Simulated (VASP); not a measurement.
A run of VASP 6.6.1:

File INCAR:

```
PREC     = Accurate       # precision mode
ENCUT    = 520            # plane-wave cutoff, eV
EDIFF    = 1E-7           # SCF threshold, eV
ISMEAR   = -1             # smearing method
SIGMA    = 0.1            # smearing width, eV
LREAL    = F              # projectors in reciprocal space
LASPH    = T              # aspherical terms in the spheres
NELM     = 60             # most SCF steps
ALGO     = Normal         # electronic algorithm
ISIF     = 2              # what is computed and relaxed
LWAVE    = F              # write WAVECAR
LCHARG   = F              # write CHGCAR
GGA      = PE             # functional
NBANDS   = 18             # bands
```

Contents of KPOINTS:

```
regular mesh
0
Gamma
  11 11 11
```

Contents of POSCAR:

```
Y
1.0
    0.0000000000      3.1193539461      3.1193539461
    3.1193539461      0.0000000000      3.1193539461
    3.1193539461      3.1193539461      0.0000000000
Y
2
Direct
   -0.1250000000     -0.1250000000     -0.1250000000
    0.1250000000      0.1250000000      0.1250000000
```

Potentials or basis: VASP PAW PBE potentials, release 64 (Y_sv).

Run with:

```bash
$ cat potpaw_PBE.64/Y_sv/POTCAR > POTCAR
$ mpirun -np 1 vasp_std > vasp.out
```

Hardware: 1 thread of Intel Xeon 8481C (shared host).

**Question.** Estimate the wall time of this run.

**Answer.** Run time: 50 s on 1 thread of Intel Xeon 8481C, on a shared host, peak memory 0.24 GiB. Counts: scf iterations 14, k points 56.
